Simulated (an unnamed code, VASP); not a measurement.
**One calculation of BiTe, two programs**

The input POSCAR:

```
BiTe
1.0
    0.0000000000      3.2350000000      3.2350000000
    3.2350000000      0.0000000000      3.2350000000
    3.2350000000      3.2350000000      0.0000000000
Bi Te
1 1
Direct
    0.0000000000      0.0000000000      0.0000000000
    0.5000000000      0.5000000000      0.5000000000
```

File INCAR.step1:

```
PREC = Accurate ; ENCUT = 520
EDIFF = 1E-5 ; ISMEAR = -1
SIGMA = 0.05 ; LREAL = False
LASPH = True ; NELM = 80
ALGO = Normal ; ISIF = 2
LWAVE = True ; LCHARG = False
NBANDS = 18 ; GGA = PE
KPAR = 4
```

Contents of INCAR.step2:

```
PREC = Accurate ; ENCUT = 520
EDIFF = 1E-6 ; ISMEAR = -1
SIGMA = 0.05 ; LREAL = False
LASPH = True ; NELM = 80
ALGO = Normal ; ISIF = 2
LWAVE = False ; LCHARG = False
GGA = PE ; LHFCALC = True
HFSCREEN = 0.2079 ; PRECFOCK = Normal
NBANDS = 18 ; ISTART = 1
KPAR = 4
```

File KPOINTS:

```
Automatic mesh
0
Gamma
  6 6 6
```

File input:

```
crystal:
  lattice:
    - [0.0, 3.235, 3.235]
    - [3.235, 0.0, 3.235]
    - [3.235, 3.235, 0.0]
  atoms:
    - { symbol: Bi, position: [0.0, 0.0, 0.0] }
    - { symbol: Te, position: [0.5, 0.5, 0.5] }
hamiltonian:
  xc: hse06
  pseudopotentials: { kind: paw }
kpoints:
  mp_grid: { grid: [6, 6, 6] }
  band_path:
    path:
      - [[0.0, 0.0, 0.0], [0.5, 0.0, 0.5], [0.5, 0.25, 0.75], [0.375, 0.375, 0.75], [0.0, 0.0, 0.0], [0.5, 0.5, 0.5], [0.625, 0.25, 0.625], [0.5, 0.25, 0.75], [0.5, 0.5, 0.5], [0.375, 0.375, 0.75]]
      - [[0.625, 0.25, 0.625], [0.5, 0.0, 0.5]]
    npoints: 4
scf:
  occupations: { method: fermi_dirac, width: 0.05 }
  n_extra_bands: 6
output:
  forces: true
  stress: true
  eigenvalues: true
  fatbands: false
```

Alike in both runs: functional HSE06; k mesh 6 × 6 × 6; occupations fermi-dirac, width 0.05 eV; no spin polarisation.

|  | VASP | unnamed code |
| --- | --- | --- |
| version | VASP 6.6.1 | unnamed code |
| potentials or method | VASP PAW PBE potentials, release 64 (Bi_d, Te) | unnamed-code PAW |
| plane-wave cutoff (eV) | 520 | 420 |
| valence electrons in the cell | 21 | 31 |
| task | single point | band structure |

```tsv
	VASP	unnamed code	unnamed code less VASP
gap on the k mesh at the Fermi level (eV)	none	none	-
pressure (GPa)	-1.0	-0.8	+0.19
```

A gap of «none» marks a metal or a gap that the smearing closes. VASP's potentials hold 21 valence electrons a cell and the unnamed code's 31, so a difference there can come from the potentials and not from the codes.

Spin-orbit coupling is off throughout.

Time and hardware:

|  | VASP | unnamed code |
| --- | --- | --- |
| wall time | not given | 96 s |
| run on | 4 cores (one MPI rank each) | 2 threads |
| processor | virtual AMD Turin | AMD EPYC 7R13 (Zen 3) |
| GPUs | none | 1 NVIDIA H100 GPU |
| launch command | `mpirun -np 4 vasp_std > vasp.out` | not recorded |

Each run was timed once on a host shared with other jobs, which can slow it. A run may also have computed things that aren't shown. The unnamed code was a development build.
